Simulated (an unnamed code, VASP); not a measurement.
## One calculation of Ga, two programs

```
CELL_PARAMETERS angstrom
3.89105 -2.34287 0.00000
3.89105 2.34287 0.00000
0.00000 0.00000 4.65705
ATOMIC_POSITIONS crystal
Ga 0.99320 0.33251 0.25000
Ga 0.33251 0.99320 0.75000
Ga 0.00680 0.66749 0.75000
Ga 0.66749 0.00680 0.25000
```

Alike in both runs: functional PBE; k mesh 10 × 10 × 10; occupations gaussian, width 0.1 eV; no spin polarisation.

The unnamed code relaxed the structure, and its values are those at the end. VASP's run is a single point on that final structure, the one shown.

```csv
,VASP,unnamed code
version,VASP 6.6.1,unnamed code
potentials or method,"VASP PAW PBE potentials, release 64 (Ga_d)","scalar-relativistic, plane waves, PAW"
plane-wave cutoff (eV),520,420
valence electrons in the cell,52,52
```

```tsv
	VASP	unnamed code	unnamed code less VASP
gap on the k mesh at the Fermi level (eV)	none	none	-
pressure (GPa)	0.0	0.0	+0.03
```

A gap of «none» marks a metal or a gap that the smearing closes.
